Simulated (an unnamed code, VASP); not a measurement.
**Two plane-wave programs on Se**

INCAR

```
ALGO = Normal
EDIFF = 1E-6
ENCUT = 520
GGA = CA
ISIF = 2
ISMEAR = -1
LASPH = True
LCHARG = True
LELF = True
LREAL = False
LVHAR = True
LWAVE = False
NBANDS = 16
NELM = 100
PREC = Accurate
SIGMA = 0.1
```

File KPOINTS:

```
k-points
0
Gamma
  9 9 11
```

POSCAR

```
Se
1.0
    4.5263062967      0.0000000000      0.0000000000
   -2.2631531484      3.9198962383      0.0000000000
    0.0000000000      0.0000000000      3.0200572391
Se
3
Direct
    1.0000000000      0.0000000000      0.0000000000
    0.3333333333      0.6666666667      0.5000000000
    0.6666666667      0.3333333333      0.5000000000
```

Input for the unnamed code:

```yaml
crystal:
  lattice:
    - [4.5263062967, 0.0, 0.0]
    - [-2.2631531484, 3.9198962383, 0.0]
    - [0.0, 0.0, 3.0200572391]
  atoms:
    - { symbol: Se, position: [1.0, 0.0, 0.0] }
    - { symbol: Se, position: [0.3333333333, 0.6666666667, 0.5] }
    - { symbol: Se, position: [0.6666666667, 0.3333333333, 0.5] }
hamiltonian:
  xc: lda
  pseudopotentials:
    kind: paw
    paw:
      Se: "pseudopotentials/Se.paw"
basis:
  ecutwfc: 420
  fft_grid_basis: typed
kpoints:
  mp_grid: { grid: [9, 9, 11], shift: [0, 0, 0] }
magnetization:
  spin_polarized: false
scf:
  occupations: { method: fermi_dirac, width: 0.1 }
  lower_state_search: "off"
output:
  stress: true
```

Alike in both runs: task single point; functional LDA; k mesh 9 × 9 × 11; occupations fermi-dirac, width 0.1 eV; no spin polarisation.

|  | VASP | unnamed code |
| --- | --- | --- |
| version | VASP 6.6.1 | unnamed code |
| potentials or method | VASP PAW LDA potentials, release 64 (Se) | plane waves (420 eV) with PAW, scalar-relativistic |
| plane-wave cutoff (eV) | 520 | 420 |
| valence electrons in the cell | 18 | 48 |

VASP gave:

| Item | Value |
| --- | --- |
| pressure (GPa) | 8.9 |
| traceless stress, the component that is largest in VASP (GPa) | -0.97 |

**Question.** What did the unnamed code give for the same quantities?

**Answer.** Pressure (GPa): 8.6; traceless stress, the component that is largest in VASP (GPa): -0.90.

The unnamed code warns that its potentials were made for another functional, while VASP's fit it. LDA's correlation is that of Perdew and Zunger in VASP and of Perdew and Wang (1992) in the unnamed code. VASP's potentials hold 18 valence electrons a cell and the unnamed code's 48, so a difference there can come from the potentials and not from the codes.

Run times:

|  | unnamed code | VASP |
| --- | --- | --- |
| wall time | 2.8 s | not given |
| run on | 2 threads | 1 core |
| processor | AMD EPYC 7R43 (Zen 3) | AMD EPYC 9R45 (Zen 5) |
| launch command | `dft run input.yaml --threads 2 --pin off --max-ram 5120MiB --backend cpu --events-out ev --progress --plain --runs-dir out` | `mpirun -np 1 vasp_std > vasp.out` |

Each run was timed once on a host shared with other jobs, which can slow it. A time includes anything else that the run computed. The unnamed code was a development build.
